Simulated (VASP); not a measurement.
# Al2O3 (R-3c) in VASP: single point with LDA

Aim: the single point of Al2O3 with LDA.

All numbers are computed with VASP 6.6.1; they aren't measurements. Logs are shortened: lines on timing, memory, paths and dates and some standing lists are left out, and cuts for length are marked.

## (1) The cell of the first run

The structure is trigonal, space group R-3c (No. 167). Conventional cell: a = 4.729 Å, b = 4.729 Å, c = 12.892 Å, α = 90.00°, β = 90.00°, γ = 120.00°. Al (site symmetry 3) has 6 O at 1.84 to 1.96 Å within 2.4 Å. O (site symmetry 2) has 4 Al at 1.84 to 1.96 Å within 2.4 Å.

## (2) Single point, LDA

Input file INCAR:

```
ALGO     = Normal         # electronic algorithm
EDIFF    = 1E-6           # SCF threshold, eV
ENCUT    = 600            # plane-wave cutoff, eV
GGA      = CA             # functional
GGA_COMPAT= F            
ISIF     = 2              # what is computed and relaxed
ISMEAR   = 0              # smearing method
LASPH    = T              # aspherical terms in the spheres
LCHARG   = F              # write CHGCAR
LREAL    = F              # projectors in reciprocal space
LWAVE    = F              # write WAVECAR
NBANDS   = 35             # bands
NELM     = 120            # most SCF steps
PREC     = Accurate       # precision mode
SIGMA    = 0.02           # smearing width, eV
```

Input file KPOINTS:

```
k-points
0
Gamma
  6 6 6
```

Input file POSCAR:

```
Al2O3
1.0
    2.3646088915      1.3652075635      4.2972673321
   -2.3646088915      1.3652075635      4.2972673321
    0.0000000000     -2.7304151766      4.2972673164
Al O
4 6
Direct
    0.3520242487      0.3520242487      0.3520242487
    0.1479757513      0.1479757513      0.1479757513
    0.6479757513      0.6479757513      0.6479757513
    0.8520242487      0.8520242487      0.8520242487
    0.5558594555      0.9441405445      0.2500000000
    0.2500000000      0.5558594555      0.9441405445
    0.9441405445      0.2500000000      0.5558594555
    0.4441405445      0.0558594555      0.7500000000
    0.7500000000      0.4441405445      0.0558594555
    0.0558594555      0.7500000000      0.4441405445
```

Potentials or basis: VASP PAW LDA potentials, release 64 (Al, O).

Run with:

```
cat potpaw_LDA.64/Al/POTCAR potpaw_LDA.64/O/POTCAR > POTCAR
mpirun -np 1 vasp_std > vasp.out
```

OUTCAR:

```text
EDIFF = 1E-6
   ENCUT = 600
   GGA = CA
   ISIF = 2
   ISMEAR = 0
   LASPH = T
   LREAL = F
   NELM = 120
   PREC = Accurate

 ion  position               nearest neighbor table
   1  0.352  0.352  0.352-   9 1.84  10 1.84   8 1.84   7 1.96   5 1.96   6 1.96   2 2.63   3 2.77
                             3 2.77   3 2.77   2 3.20   2 3.20   2 3.20
   2  0.148  0.148  0.148-  10 1.84   9 1.84   8 1.84   6 1.96   5 1.96   7 1.96   1 2.63   4 2.77
                             4 2.77   4 2.77   1 3.20   1 3.20   1 3.20
   3  0.648  0.648  0.648-   6 1.84   7 1.84   5 1.84  10 1.96   8 1.96   9 1.96   4 2.63   1 2.77
                             1 2.77   1 2.77   4 3.20   4 3.20   4 3.20
   4  0.852  0.852  0.852-   7 1.84   6 1.84   5 1.84   9 1.96   8 1.96  10 1.96   3 2.63   2 2.77
                             2 2.77   2 2.77   3 3.20   3 3.20   3 3.20
   5  0.556  0.944  0.250-   3 1.84   4 1.84   1 1.96   2 1.96
   6  0.250  0.556  0.944-   3 1.84   4 1.84   2 1.96   1 1.96
   7  0.944  0.250  0.556-   4 1.84   3 1.84   1 1.96   2 1.96
   8  0.444  0.056  0.750-   1 1.84   2 1.84   3 1.96   4 1.96
   9  0.750  0.444  0.056-   1 1.84   2 1.84   4 1.96   3 1.96
  10  0.056  0.750  0.444-   2 1.84   1 1.84   3 1.96   4 1.96

  LATTYP: Found a trigonal (rhomboedric) cell.
 ALAT       =     5.0913331677
 COS(alpha) =     0.5685945797

  Lattice vectors:

 A1 = (   2.3646088915,   1.3652075635,   4.2972673321)
 A2 = (  -2.3646088915,   1.3652075635,   4.2972673321)
 A3 = (   0.0000000000,  -2.7304151766,   4.2972673164)

Analysis of symmetry for initial positions (statically):
=====================================================================
 Subroutine PRICEL returns:
 Original cell was already a primitive cell.

 Routine SETGRP: Setting up the symmetry group for a
 trigonal (rhombohedral) supercell.

 Subroutine GETGRP returns: Found 12 space group operations
 (whereof  6 operations were pure point group operations)
 out of a pool of 12 trial point group operations.

The static configuration has the point symmetry S_6 .
 The point group associated with its full space group is D_3d.

Analysis of symmetry for dynamics (positions and initial velocities):
=====================================================================
 Subroutine PRICEL returns:
 Original cell was already a primitive cell.

 Routine SETGRP: Setting up the symmetry group for a
 trigonal (rhombohedral) supercell.

 Subroutine GETGRP returns: Found 12 space group operations
 (whereof  6 operations were pure point group operations)
 out of a pool of 12 trial point group operations.

The dynamic configuration has the point symmetry S_6 .
 The point group associated with its full space group is D_3d.

 Subroutine INISYM returns: Found 12 space group operations
 (whereof  6 operations are pure point group operations),
 and found     1 'primitive' translations

----------------------------------------------------------------------------------------

                                     Primitive cell

  volume of cell :      83.2342

  direct lattice vectors                    reciprocal lattice vectors
     2.364608892  1.365207564  4.297267332     0.211451459  0.122081556  0.077568676
    -2.364608892  1.365207564  4.297267332    -0.211451459  0.122081556  0.077568676
     0.000000000 -2.730415177  4.297267316     0.000000000 -0.244163114  0.077568674

  length of vectors
     5.091333168  5.091333168  5.091333168     0.256188457  0.256188457  0.256188457

  position of ions in fractional coordinates (direct lattice)
     0.352024249  0.352024249  0.352024249
     0.147975751  0.147975751  0.147975751
     0.647975751  0.647975751  0.647975751
     0.852024249  0.852024249  0.852024249
     0.555859455  0.944140545  0.250000000
     0.250000000  0.555859455  0.944140545
     0.944140545  0.250000000  0.555859455
     0.444140545  0.055859455  0.750000000
     0.750000000  0.444140545  0.055859455
     0.055859455  0.750000000  0.444140545

  ion indices of the primitive-cell ions
   primitive index   ion index
                 1           1
                 2           2
                 3           3
                 4           4
                 5           5
                 6           6
                 7           7
                 8           8
                 9           9
                10          10

----------------------------------------------------------------------------------------

 KPOINTS: k-points

Automatic generation of k-mesh.
 Grid dimensions read from file:
 generate k-points for:    6    6    6

 Generating k-lattice:

  Cartesian coordinates                     Fractional coordinates (reciprocal lattice)
     0.035241910  0.020346926  0.012928113     0.166666667  0.000000000  0.000000000
    -0.035241910  0.020346926  0.012928113     0.000000000  0.166666667  0.000000000
     0.000000000 -0.040693852  0.012928112    -0.000000000 -0.000000000  0.166666667

  Length of vectors
     0.042698076  0.042698076  0.042698076

  Shift w.r.t. Gamma in fractional coordinates (k-lattice)
     0.000000000  0.000000000  0.000000000

 Subroutine IBZKPT returns following result:
 ===========================================

 Found     32 irreducible k-points:

 Following reciprocal coordinates:
            Coordinates               Weight
  0.000000  0.000000  0.000000      1.000000
  0.166667  0.000000 -0.000000      6.000000
  0.333333  0.000000 -0.000000      6.000000
  0.500000  0.000000  0.000000      3.000000
  0.166667  0.166667  0.000000      6.000000
  0.333333  0.166667  0.000000     12.000000
[... 16 lines left out ...]
  0.500000  0.500000  0.166667      6.000000
 -0.333333  0.500000  0.166667     12.000000
 [... further k-points ...]
   k-points           NKPTS =     32   k-points in BZ     NKDIM =     32   number of bands    NBANDS=     35
   number of dos      NEDOS =    301   number of ions     NIONS =     10
   total plane-waves  NPLWV =  74088
   dimension x,y,z NGX =    42 NGY =   42 NGZ =   42
   dimension x,y,z NGXF=    84 NGYF=   84 NGZF=   84
   ions per type =               4   6
   NGX,Y,Z   is equivalent  to a cutoff of  13.71, 13.71, 13.71 a.u.
   NGXF,Y,Z  is equivalent  to a cutoff of  27.43, 27.43, 27.43 a.u.
 SYSTEM =  unknown system
   PREC   = accura    normal or accurate (medium, high low for compatibility)
   ISTART =      0    job   : 0-new  1-cont  2-samecut
   ICHARG =      2    charge: 1-file 2-atom 10-const
   ISPIN  =      1    spin polarized calculation?
   LNONCOLLINEAR =      F non collinear calculations
   LSORBIT =      F    spin-orbit coupling
   LASPH  =      T    aspherical Exc in radial PAW
   ENCUT  =  600.0 eV  44.10 Ry    6.64 a.u.  10.17 10.17 10.17*2*pi/ulx,y,z
   NELM   =    120;   NELMIN=  2; NELMDL= -5     # of ELM steps
   EDIFF  = 0.1E-05   stopping-criterion for ELM
   LREAL  =      F    real-space projection
   EDIFFG = 0.1E-04   stopping-criterion for IOM
   NSW    =      0    number of steps for IOM
   IBRION =     -1    ionic relax: 0-MD 1-quasi-New 2-CG
   NFREE  =      0    steps in history (QN), initial steepest desc. (CG)
   ISIF   =      2    stress and relaxation
   ISYM   =      2    0-nonsym 1-usesym 2-fastsym
   POTIM  = 0.5000    time-step for ionic-motion
   TEBEG  =    0.0;   TEEND  =   0.0 temperature during run
   PSTRESS=    0.0 pullay stress
   NELECT =      48.0000    total number of electrons
   NUPDOWN=      -1.0000    fix difference up-down
   EMIN   =  10.00;   EMAX   =-10.00  energy-range for DOS
   EFERMI =   0.00;   METHOD = LEGACY
   ISMEAR =     0;   SIGMA  =   0.02  broadening in eV -4-tet -1-fermi 0-gaus
   EFERMI_NEDOS =   21; number of points for ismear=-14 and -15
   IALGO  =     38    algorithm
   IMIX   =      4    mixing-type and parameters
     AMIX     =   0.40;   BMIX     =  1.00
     AMIX_MAG =   1.60;   BMIX_MAG =  1.00
  volume/ion in A,a.u.               =       8.32        56.17
  Fermi-wavevector in a.u.,A,eV,Ry     =   1.362662  2.575057 25.263934  1.856847
  Thomas-Fermi vector in A             =   2.489132
   LORBIT       =      0    0 simple, 1 ext, 2 COOP (PROOUT), +10 PAW based schemes
   GGA     = CA    functional components
   LHFCALC =     F    Hartree Fock is set to
   AEXX    =    0.0000 exact exchange contribution
   IVDW    =     0    specifies the selected vdW correction
   LEPSILON=     F    determine dielectric tensor
   LRPA    =     F    only Hartree local field effects (RPA)
 non-spin polarized calculation
 Gauss-broadening in eV      SIGMA  =   0.02
  energy-cutoff  :      600.00
  volume of cell :       83.23
 maximum number of plane-waves:      2799
 NGX is ok and might be reduce to    42

 number of electron      48.0000003 magnetization

 Free energy of the ion-electron system (eV)
  ---------------------------------------------------
  ext. energy  EPLUGINS =         0.00000000
  ---------------------------------------------------
  free energy    TOTEN  =       -83.12621299 eV

  energy without entropy =      -83.12621299  energy(sigma->0) =      -83.12621299

 E-fermi :   6.1474     XC(G=0): -12.2685

 val. band max:        6.0646844001   @ k =   0.0000   0.0000   0.0000
 cond. band min:      12.5054191588   @ k =   0.0000   0.0000   0.0000
 fundamental gap:      6.4407347587
 Fermi energy:         6.1474351857

 k-point     1 :       0.0000    0.0000    0.0000
  band No.  band energies     occupation
      1     -13.1227      2.00000
      2     -10.6050      2.00000
      3     -10.2990      2.00000
      4     -10.2990      2.00000
      5      -9.9569      2.00000
      6      -9.9569      2.00000
[... 27 lines left out ...]
     34      19.8153      0.00000
     35      20.6500      0.00000

 k-point     2 :       0.1667    0.0000   -0.0000
  band No.  band energies     occupation
      1     -12.9710      2.00000
      2     -10.6903      2.00000
      3     -10.3885      2.00000
      4     -10.3302      2.00000
      5     -10.0314      2.00000
      6      -9.9677      2.00000
[... 27 lines left out ...]
     34      19.0710      0.00000
     35      20.3427      0.00000

 k-point     3 :       0.3333    0.0000   -0.0000
  band No.  band energies     occupation
      1     -12.5382      2.00000
      2     -11.1967      2.00000
      3     -10.3618      2.00000
      4     -10.3322      2.00000
      5     -10.1881      2.00000
      6     -10.0386      2.00000
[... 27 lines left out ...]
     34      19.4672      0.00000
     35      19.5840      0.00000

 k-point     4 :       0.5000    0.0000    0.0000
  band No.  band energies     occupation
      1     -11.8983      2.00000
      2     -11.8983      2.00000
      3     -10.3182      2.00000
      4     -10.3182      2.00000
      5     -10.1797      2.00000
      6     -10.1797      2.00000
[... 27 lines left out ...]
     34      18.7579      0.00000
     35      19.1453      0.00000

 k-point     5 :       0.1667    0.1667    0.0000
  band No.  band energies     occupation
      1     -12.9296      2.00000
      2     -10.6989      2.00000
      3     -10.4270      2.00000
      4     -10.3276      2.00000
      5     -10.1033      2.00000
      6      -9.9404      2.00000
[... 638 lines left out ...]
 k-point    22 :      -0.1667    0.3333    0.1667
  band No.  band energies     occupation
      1     -12.1923      2.00000
      2     -11.1797      2.00000
      3     -10.7260      2.00000
      4     -10.5699      2.00000
      5     -10.1911      2.00000
      6     -10.0121      2.00000
[... 27 lines left out ...]
     34      19.3221      0.00000
     35      19.5401      0.00000

 k-point    23 :       0.5000    0.5000    0.1667
  band No.  band energies     occupation
      1     -12.0320      2.00000
      2     -11.2754      2.00000
      3     -10.8892      2.00000
      4     -10.6264      2.00000
      5     -10.2174      2.00000
      6      -9.9063      2.00000
[... 27 lines left out ...]
     34      19.3534      0.00000
     35      19.8056      0.00000

 k-point    24 :      -0.3333    0.5000    0.1667
  band No.  band energies     occupation
      1     -11.7306      2.00000
      2     -11.3260      2.00000
      3     -11.0537      2.00000
      4     -10.8085      2.00000
      5     -10.1612      2.00000
      6      -9.9320      2.00000
[... 27 lines left out ...]
     34      19.3805      0.00000
     35      19.5773      0.00000

 [... further k-points ...]
[... 5 lines left out ...]
  --------------------------------------------------------------------------------------
  -------------------------------------------------------------------------------------
  Total        0.2605013      0.2605013      0.1407388      0.0000000      0.0000000      0.0000000
  in kB        5.0143981      5.0143981      2.7090863      0.0000000      0.0000000      0.0000000
  external PRESSURE =       4.2459608 kB  Pullay stress =       0.0000000 kB

 VOLUME and BASIS-vectors are now :
 -----------------------------------------------------------------------------
  energy-cutoff  :      600.00
  volume of cell :       83.23
      direct lattice vectors                 reciprocal lattice vectors
     2.364608892  1.365207564  4.297267332     0.211451459  0.122081556  0.077568676
    -2.364608892  1.365207564  4.297267332    -0.211451459  0.122081556  0.077568676
     0.000000000 -2.730415177  4.297267316     0.000000000 -0.244163114  0.077568674

 POSITION                                       TOTAL-FORCE (eV/Angst)
 -----------------------------------------------------------------------------------
      0.00000     -0.00000      4.53823         0.000000      0.000000     -0.012616
      0.00000     -0.00000      1.90767         0.000000     -0.000000      0.012616
      0.00000     -0.00000      8.35358         0.000000     -0.000000      0.012616
      0.00000     -0.00000     10.98413         0.000000      0.000000     -0.012616
     -0.91813      1.36521      7.52022        -0.010885     -0.000000      0.000000
     -0.72324     -1.47773      7.52022         0.005442     -0.009426     -0.000000
      1.64137      0.11252      7.52022         0.005442      0.009426      0.000000
      0.91813     -1.36521      5.37158         0.010885     -0.000000      0.000000
      0.72324      1.47773      5.37158        -0.005442      0.009426      0.000000
     -1.64137     -0.11252      5.37158        -0.005442     -0.009426     -0.000000
 -----------------------------------------------------------------------------------
    total drift:                                0.000000      0.000000      0.000000

  FREE ENERGIE OF THE ION-ELECTRON SYSTEM (eV)
  ---------------------------------------------------
  free  energy   TOTEN  =       -83.1262129866 eV

  energy  without entropy=      -83.1262129866  energy(sigma->0) =      -83.12621299
```

It took 2.2 min on 1 thread of Intel Xeon (Emerald Rapids), shared host; peak memory 0.25 GiB.

Results:

- Free energy: -83.1262 eV
- Pressure: 0.4 GPa
- Largest force: 0.013 eV/Å
- Band gap on the k mesh: 6.44 eV

Forces in eV/Å, atoms in the order of the input:
```
Al   0.000  0.000 -0.013
Al   0.000  0.000  0.013
Al   0.000  0.000  0.013
Al   0.000  0.000 -0.013
O   -0.011  0.000  0.000
O    0.005 -0.009  0.000
O    0.005  0.009  0.000
O    0.011  0.000  0.000
O   -0.005  0.009  0.000
O   -0.005 -0.009  0.000
```

Stress tensor (GPa, compression positive):
```
0.50 0.00 0.00
0.00 0.50 0.00
0.00 0.00 0.27
```

A k mesh can miss the band edges.
